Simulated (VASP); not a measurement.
# GaP (F-43m) in VASP: further runs

GaP is run at these levels: PBE; tasks: single point.

All numbers are computed with VASP 6.6.1; they aren't measurements. Logs are shortened: lines on timing, memory, paths and dates and some standing lists are left out, and cuts for length are marked.

**1. The cell of the first run**

It takes space group F-43m (No. 216, cubic). Conventional cell: a = 5.451 Å, b = 5.451 Å, c = 5.451 Å, α = 90.00°, β = 90.00°, γ = 90.00°. Ga (site symmetry -43m) has 4 P at 2.36 Å within 3.1 Å. Within 3.1 Å of P (site symmetry -43m) lie 4 Ga at 2.36 Å.

**2. Single point, PBE**

File INCAR:

```
SYSTEM = GaP
PREC = Accurate ; ENCUT = 500
EDIFF = 1E-6 ; ISMEAR = 0
SIGMA = 0.02 ; LREAL = .False.
LASPH = .True. ; NELM = 120
ALGO = Normal ; ISIF = 2
LWAVE = .False. ; LCHARG = .False.
GGA = PE ; NBANDS = 16
GGA_COMPAT = .False.
```

File KPOINTS:

```
regular mesh
0
Gamma
  12 12 12
  0 0 0
```

File POSCAR:

```
GaP
1.0
    0.0000000000      2.7252500000      2.7252500000
    2.7252500000      0.0000000000      2.7252500000
    2.7252500000      2.7252500000      0.0000000000
Ga P
1 1
Direct
    0.0000000000      0.0000000000      0.0000000000
    0.2500000000      0.2500000000      0.2500000000
```

Potentials or basis: VASP PAW PBE potentials, release 64 (Ga_d, P).

Command:

```bash
cat potpaw_PBE.64/Ga_d/POTCAR potpaw_PBE.64/P/POTCAR > POTCAR
mpirun -np 1 vasp_std > vasp.out
```

OUTCAR:

```text
SYSTEM = GaP
   PREC = Accurate
   ENCUT = 500
   EDIFF = 1E-6
   ISMEAR = 0
   LREAL = .False.
   LASPH = .True.
   NELM = 120
   ISIF = 2
   GGA = PE

 ion  position               nearest neighbor table
   1  0.000  0.000  0.000-   2 2.36   2 2.36   2 2.36   2 2.36
   2  0.250  0.250  0.250-   1 2.36   1 2.36   1 2.36   1 2.36

  LATTYP: Found a face centered cubic cell.
 ALAT       =     5.4505000000

  Lattice vectors:

 A1 = (   0.0000000000,   2.7252500000,   2.7252500000)
 A2 = (   2.7252500000,   0.0000000000,   2.7252500000)
 A3 = (   2.7252500000,   2.7252500000,   0.0000000000)

Analysis of symmetry for initial positions (statically):
=====================================================================
 Subroutine PRICEL returns:
 Original cell was already a primitive cell.

 Routine SETGRP: Setting up the symmetry group for a
 face centered cubic supercell.

 Subroutine GETGRP returns: Found 24 space group operations
 (whereof 24 operations were pure point group operations)
 out of a pool of 48 trial point group operations.

The static configuration has the point symmetry T_d .

Analysis of symmetry for dynamics (positions and initial velocities):
=====================================================================
 Subroutine PRICEL returns:
 Original cell was already a primitive cell.

 Routine SETGRP: Setting up the symmetry group for a
 face centered cubic supercell.

 Subroutine GETGRP returns: Found 24 space group operations
 (whereof 24 operations were pure point group operations)
 out of a pool of 48 trial point group operations.

The dynamic configuration has the point symmetry T_d .

 Subroutine INISYM returns: Found 24 space group operations
 (whereof 24 operations are pure point group operations),
 and found     1 'primitive' translations

----------------------------------------------------------------------------------------

                                     Primitive cell

  volume of cell :      40.4808

  direct lattice vectors                    reciprocal lattice vectors
     0.000000000  2.725250000  2.725250000    -0.183469406  0.183469406  0.183469406
     2.725250000  0.000000000  2.725250000     0.183469406 -0.183469406  0.183469406
     2.725250000  2.725250000  0.000000000     0.183469406  0.183469406 -0.183469406

  length of vectors
     3.854085511  3.854085511  3.854085511     0.317778334  0.317778334  0.317778334

  position of ions in fractional coordinates (direct lattice)
     0.000000000  0.000000000  0.000000000
     0.250000000  0.250000000  0.250000000

  ion indices of the primitive-cell ions
   primitive index   ion index
                 1           1
                 2           2

----------------------------------------------------------------------------------------

 KPOINTS: regular mesh

Automatic generation of k-mesh.
 Grid dimensions read from file:
 generate k-points for:   12   12   12

 Generating k-lattice:

  Cartesian coordinates                     Fractional coordinates (reciprocal lattice)
    -0.015289117  0.015289117  0.015289117     0.083333333  0.000000000  0.000000000
     0.015289117 -0.015289117  0.015289117     0.000000000  0.083333333  0.000000000
     0.015289117  0.015289117 -0.015289117     0.000000000  0.000000000  0.083333333

  Length of vectors
     0.026481528  0.026481528  0.026481528

  Shift w.r.t. Gamma in fractional coordinates (k-lattice)
     0.000000000  0.000000000  0.000000000

 Subroutine IBZKPT returns following result:
 ===========================================

 Found     72 irreducible k-points:

 Following reciprocal coordinates:
            Coordinates               Weight
  0.000000  0.000000  0.000000      1.000000
  0.083333  0.000000  0.000000      8.000000
  0.166667  0.000000  0.000000      8.000000
  0.250000  0.000000  0.000000      8.000000
  0.333333  0.000000  0.000000      8.000000
  0.416667  0.000000  0.000000      8.000000
[... 16 lines left out ...]
  0.500000  0.166667  0.000000     24.000000
 -0.416667  0.166667  0.000000     24.000000
 [... further k-points ...]
   k-points           NKPTS =     72   k-points in BZ     NKDIM =     72   number of bands    NBANDS=     16
   number of dos      NEDOS =    301   number of ions     NIONS =      2
   total plane-waves  NPLWV =  21952
   dimension x,y,z NGX =    28 NGY =   28 NGZ =   28
   dimension x,y,z NGXF=    56 NGYF=   56 NGZF=   56
   ions per type =               1   1
   NGX,Y,Z   is equivalent  to a cutoff of  12.08, 12.08, 12.08 a.u.
   NGXF,Y,Z  is equivalent  to a cutoff of  24.16, 24.16, 24.16 a.u.
 SYSTEM =  GaP
   PREC   = accura    normal or accurate (medium, high low for compatibility)
   ISTART =      0    job   : 0-new  1-cont  2-samecut
   ICHARG =      2    charge: 1-file 2-atom 10-const
   ISPIN  =      1    spin polarized calculation?
   LNONCOLLINEAR =      F non collinear calculations
   LSORBIT =      F    spin-orbit coupling
   LASPH  =      T    aspherical Exc in radial PAW
   ENCUT  =  500.0 eV  36.75 Ry    6.06 a.u.   7.03  7.03  7.03*2*pi/ulx,y,z
   NELM   =    120;   NELMIN=  2; NELMDL= -5     # of ELM steps
   EDIFF  = 0.1E-05   stopping-criterion for ELM
   LREAL  =      F    real-space projection
   EDIFFG = 0.1E-04   stopping-criterion for IOM
   NSW    =      0    number of steps for IOM
   IBRION =     -1    ionic relax: 0-MD 1-quasi-New 2-CG
   NFREE  =      0    steps in history (QN), initial steepest desc. (CG)
   ISIF   =      2    stress and relaxation
   ISYM   =      2    0-nonsym 1-usesym 2-fastsym
   POTIM  = 0.5000    time-step for ionic-motion
   TEBEG  =    0.0;   TEEND  =   0.0 temperature during run
   PSTRESS=    0.0 pullay stress
   NELECT =      18.0000    total number of electrons
   NUPDOWN=      -1.0000    fix difference up-down
   EMIN   =  10.00;   EMAX   =-10.00  energy-range for DOS
   EFERMI =   0.00;   METHOD = LEGACY
   ISMEAR =     0;   SIGMA  =   0.02  broadening in eV -4-tet -1-fermi 0-gaus
   EFERMI_NEDOS =   21; number of points for ismear=-14 and -15
   IALGO  =     38    algorithm
   IMIX   =      4    mixing-type and parameters
     AMIX     =   0.40;   BMIX     =  1.00
     AMIX_MAG =   1.60;   BMIX_MAG =  1.00
  volume/ion in A,a.u.               =      20.24       136.59
  Fermi-wavevector in a.u.,A,eV,Ry     =   1.249538  2.361284 21.243377  1.561344
  Thomas-Fermi vector in A             =   2.383574
   LORBIT       =      0    0 simple, 1 ext, 2 COOP (PROOUT), +10 PAW based schemes
   GGA     = PE    functional components
   LHFCALC =     F    Hartree Fock is set to
   AEXX    =    0.0000 exact exchange contribution
   IVDW    =     0    specifies the selected vdW correction
   LEPSILON=     F    determine dielectric tensor
   LRPA    =     F    only Hartree local field effects (RPA)
 non-spin polarized calculation
 Gauss-broadening in eV      SIGMA  =   0.02
  energy-cutoff  :      500.00
  volume of cell :       40.48
 maximum number of plane-waves:      1056
   NGX = 13   NGY = 13   NGZ = 13

 number of electron      18.0000016 magnetization

 Free energy of the ion-electron system (eV)
  ---------------------------------------------------
  ext. energy  EPLUGINS =         0.00000000
  ---------------------------------------------------
  free energy    TOTEN  =        -9.11836735 eV

  energy without entropy =       -9.11836735  energy(sigma->0) =       -9.11836735

 E-fermi :   4.7506     XC(G=0):  -9.8337

 val. band max:        4.6507980394   @ k =   0.0000   0.0000   0.0000
 cond. band min:       6.2443626356   @ k =   0.4167   0.4167   0.0000
 fundamental gap:      1.5935645961
 Fermi energy:         4.7506459235

 k-point     1 :       0.0000    0.0000    0.0000
  band No.  band energies     occupation
      1      -9.8982      2.00000
      2      -9.8982      2.00000
      3      -9.8982      2.00000
      4      -9.7985      2.00000
      5      -9.7985      2.00000
      6      -7.8407      2.00000
[... 8 lines left out ...]
     15      14.4391      0.00000
     16      14.4391      0.00000

 k-point     2 :       0.0833    0.0000    0.0000
  band No.  band energies     occupation
      1      -9.9046      2.00000
      2      -9.8961      2.00000
      3      -9.8961      2.00000
      4      -9.7986      2.00000
      5      -9.7986      2.00000
      6      -7.7501      2.00000
[... 8 lines left out ...]
     15      14.0813      0.00000
     16      14.0813      0.00000

 k-point     3 :       0.1667    0.0000    0.0000
  band No.  band energies     occupation
      1      -9.9212      2.00000
      2      -9.8904      2.00000
      3      -9.8904      2.00000
      4      -9.7984      2.00000
      5      -9.7984      2.00000
      6      -7.4845      2.00000
[... 8 lines left out ...]
     15      13.6204      0.00000
     16      14.7092      0.00000

 k-point     4 :       0.2500    0.0000    0.0000
  band No.  band energies     occupation
      1      -9.9422      2.00000
      2      -9.8835      2.00000
      3      -9.8835      2.00000
      4      -9.7972      2.00000
      5      -9.7972      2.00000
      6      -7.0648      2.00000
[... 8 lines left out ...]
     15      13.6339      0.00000
     16      14.5804      0.00000
[... 324 lines left out ...]
 k-point    22 :       0.4167    0.1667    0.0000
  band No.  band energies     occupation
      1      -9.9771      2.00000
      2      -9.8691      2.00000
      3      -9.8638      2.00000
      4      -9.8071      2.00000
      5      -9.7876      2.00000
      6      -6.0783      2.00000
[... 8 lines left out ...]
     15      16.2179      0.00000
     16      16.2229      0.00000

 k-point    23 :       0.5000    0.1667    0.0000
  band No.  band energies     occupation
      1      -9.9833      2.00000
      2      -9.8685      2.00000
      3      -9.8623      2.00000
      4      -9.8026      2.00000
      5      -9.7888      2.00000
      6      -5.6333      2.00000
[... 8 lines left out ...]
     15      16.3563      0.00000
     16      16.9389      0.00000

 k-point    24 :      -0.4167    0.1667    0.0000
  band No.  band energies     occupation
      1      -9.9829      2.00000
      2      -9.8690      2.00000
      3      -9.8634      2.00000
      4      -9.7981      2.00000
      5      -9.7926      2.00000
      6      -5.5567      2.00000
[... 8 lines left out ...]
     15      15.0108      0.00000
     16      16.6621      0.00000

 [... further k-points ...]
[... 5 lines left out ...]
  --------------------------------------------------------------------------------------
  -------------------------------------------------------------------------------------
  Total        0.6109739      0.6109739      0.6109739      0.0000000      0.0000000     -0.0000000
  in kB       24.1815517     24.1815517     24.1815517      0.0000000      0.0000000     -0.0000000
  external PRESSURE =      24.1815517 kB  Pullay stress =       0.0000000 kB

 VOLUME and BASIS-vectors are now :
 -----------------------------------------------------------------------------
  energy-cutoff  :      500.00
  volume of cell :       40.48
      direct lattice vectors                 reciprocal lattice vectors
     0.000000000  2.725250000  2.725250000    -0.183469406  0.183469406  0.183469406
     2.725250000  0.000000000  2.725250000     0.183469406 -0.183469406  0.183469406
     2.725250000  2.725250000  0.000000000     0.183469406  0.183469406 -0.183469406

 POSITION                                       TOTAL-FORCE (eV/Angst)
 -----------------------------------------------------------------------------------
      0.00000      0.00000      0.00000        -0.000000     -0.000000     -0.000000
      1.36262      1.36262      1.36262         0.000000      0.000000      0.000000
 -----------------------------------------------------------------------------------
    total drift:                                0.000001      0.000001      0.000001

  FREE ENERGIE OF THE ION-ELECTRON SYSTEM (eV)
  ---------------------------------------------------
  free  energy   TOTEN  =        -9.1183673464 eV

  energy  without entropy=       -9.1183673464  energy(sigma->0) =       -9.11836735
```

Wall time 78 s (1 thread of Intel Xeon (Emerald Rapids), shared host); peak memory 0.18 GiB.

What came out:

| Item | Value |
| --- | --- |
| Free energy | -9.1184 eV |
| Pressure | 2.4 GPa |
| Band gap on the k mesh | 1.59 eV (least direct gap 1.83 eV) |

**3. Single point, PBE**

INCAR is that of step 2.

File KPOINTS:

```
regular mesh
0
Gamma
  14 14 14
  0 0 0
```

POSCAR is that of step 2.

Potentials or basis: VASP PAW PBE potentials, release 64 (Ga_d, P).

Command:

```bash
cat potpaw_PBE.64/Ga_d/POTCAR potpaw_PBE.64/P/POTCAR > POTCAR
mpirun -np 1 vasp_std > vasp.out
```

It took 87 s on 1 thread of Intel Xeon 8481C, shared host; peak memory 0.2 GiB.

The run converged. Its results:

```
Free energy            : -9.1184 eV
Pressure               : 2.4 GPa
Band gap on the k mesh : 1.59 eV (least direct gap 1.83 eV)
```

Levels at points of the mesh, in eV from the valence-band top:
| k point | band 6 | band 7 | band 8 | band 9 | band 10 | band 11 | band 12 | band 13 |
| --- | --- | --- | --- | --- | --- | --- | --- | --- |
| (0.00, 0.00, 0.00) | -12.49 | 0.00 | 0.00 | 0.00 | 1.83 | 3.89 | 3.89 | 3.89 |
| (0.50, 0.00, 0.00) | -10.43 | -6.63 | -1.12 | -1.12 | 1.67 | 4.72 | 4.72 | 8.29 |
| (0.50, 0.50, 0.00) | -9.53 | -6.75 | -2.68 | -2.68 | 1.66 | 1.82 | 10.60 | 10.60 |

A k mesh can miss the band edges. Expect the measured gap to be larger: semilocal functionals such as PBE lack the derivative discontinuity.
